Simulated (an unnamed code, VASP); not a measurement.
Two plane-wave programs on CuO

```
Cu O
1.0
     2.28393    2.28393    0.00000
    -2.28393    2.28393    0.00000
     0.00000    0.00000    4.56786
Cu O
2 2
Cartesian
  0.0000 0.0000 0.0000
  0.0000 2.2839 2.2839
  1.1420 1.1420 1.1420
  -1.1420 1.1420 3.4259
```

Alike in both runs: task single point; functional r2SCAN; k mesh 7 × 7 × 5; collinear spin.

|  | VASP | unnamed code |
| --- | --- | --- |
| version | VASP 6.6.1 | unnamed code |
| potentials or method | VASP PAW PBE potentials, release 64 (Cu, O), cutoff 660 eV | PAW plane waves |
| occupations | fermi-dirac, width 0.1 eV | fermi-dirac |
| valence electrons in the cell | 34 | 50 |

```tsv
	VASP	unnamed code	unnamed code less VASP
pressure (GPa)	-8.8	-7.9	+0.95
traceless stress, the component that is largest in VASP (GPa)	0.06	-0.01	-0.065
net moment per atom (μB)	0.00	0.46	+0.460
size of the moment on the site where the two differ most (μB)	0.00	0.59	+0.585
```

The net moments are unlike, so the other rows may belong to different states. VASP's potentials were made for PBE, not for r2SCAN. Site moments also hang on the region over which each program counts them. VASP's potentials hold 34 valence electrons a cell and the unnamed code's 50, so a difference there can come from the potentials and not from the codes. The unnamed code's warnings: stability check not made.
